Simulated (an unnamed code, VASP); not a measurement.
## One calculation of C, two programs

Contents of INCAR:

```
SYSTEM = C
PREC = Accurate
ENCUT = 520
EDIFF = 1E-6
ISMEAR = -1
SIGMA = 0.03
LREAL = .False.
LASPH = .True.
NELM = 100
ALGO = Normal
ISIF = 2
LWAVE = .False.
LCHARG = .False.
GGA = PS
NBANDS = 11
```

File KPOINTS:

```
regular mesh
0
Gamma
  17 17 17
  0 0 0
```

POSCAR

```
C
1.0
    1.2239192043      0.7066300820      3.3358167396
   -1.2239192043      0.7066300820      3.3358167396
    0.0000000000     -1.4132601641      3.3358167396
C
2
Direct
    0.1640000000      0.1640000000      0.1640000000
    0.8360000000      0.8360000000      0.8360000000
```

Input for the unnamed code:

```yaml
crystal:
  lattice:
    - [1.2239192043, 0.706630082, 3.3358167396]
    - [-1.2239192043, 0.706630082, 3.3358167396]
    - [0.0, -1.4132601641, 3.3358167396]
  atoms:
    - { symbol: C, position: [0.164, 0.164, 0.164] }
    - { symbol: C, position: [0.836, 0.836, 0.836] }
kpoints:
  mp_grid: { grid: [17, 17, 17] }
  band_path:
    path:
      - [0.0, 0.0, 0.0]
      - [0.5, 0.5, 0.5]
      - [0.8034183602, 0.1965816398, 0.5]
      - [0.5, -0.1965816398, 0.1965816398]
      - [0.5, 0.0, 0.0]
      - [0.0, 0.0, 0.0]
      - [0.3482908199, -0.3482908199, 0.0]
      - [0.6517091801, 0.0, 0.3482908199]
      - [0.5, 0.0, 0.5]
    npoints: 5
scf:
  occupations: { method: fermi_dirac, width: 0.03 }
hamiltonian:
  xc: pbesol
  pseudopotentials: { kind: all_electron, lapw: { basis_error: 0.0005 } }
output:
  forces: true
  stress: true
  eigenvalues: true
```

Change from the starting cell: volume scaled by 0.99.

Alike in both runs: task single point; functional PBEsol; k mesh 17 × 17 × 17; occupations fermi-dirac, width 0.03 eV; no spin polarisation.

|  | VASP | unnamed code |
| --- | --- | --- |
| version | VASP 6.6.1 | unnamed code |
| potentials or method | VASP PAW PBE potentials, release 64 (C), cutoff 520 eV | all-electron LAPW, scalar-relativistic |

```csv
,VASP,unnamed code,unnamed code less VASP
pressure (GPa),4.8,4.0,-0.74
"traceless stress, the component that is largest in VASP (GPa)",-3.84,-3.01,+0.829
rms of the force components (eV/Å),0.499,0.502,+0.0029
```

VASP's potentials were made for PBE, not for PBEsol. Atom by atom the forces differ by 0.003 eV/Å (rms over components). The unnamed code ran all-electron here, and VASP with PAW potentials.

Cost of the runs:

- unnamed code: 26 s of wall time on 1 thread of an Intel Xeon 6975P-C (Granite Rapids), started by `dft run input.yaml --threads 1 --pin off --max-ram 3072MiB --backend cpu --events-out ev --progress --plain --runs-dir out`.

Each time is that of a single run on a shared host, so it is rough. A time includes anything else that the run computed. The unnamed code was a development build.
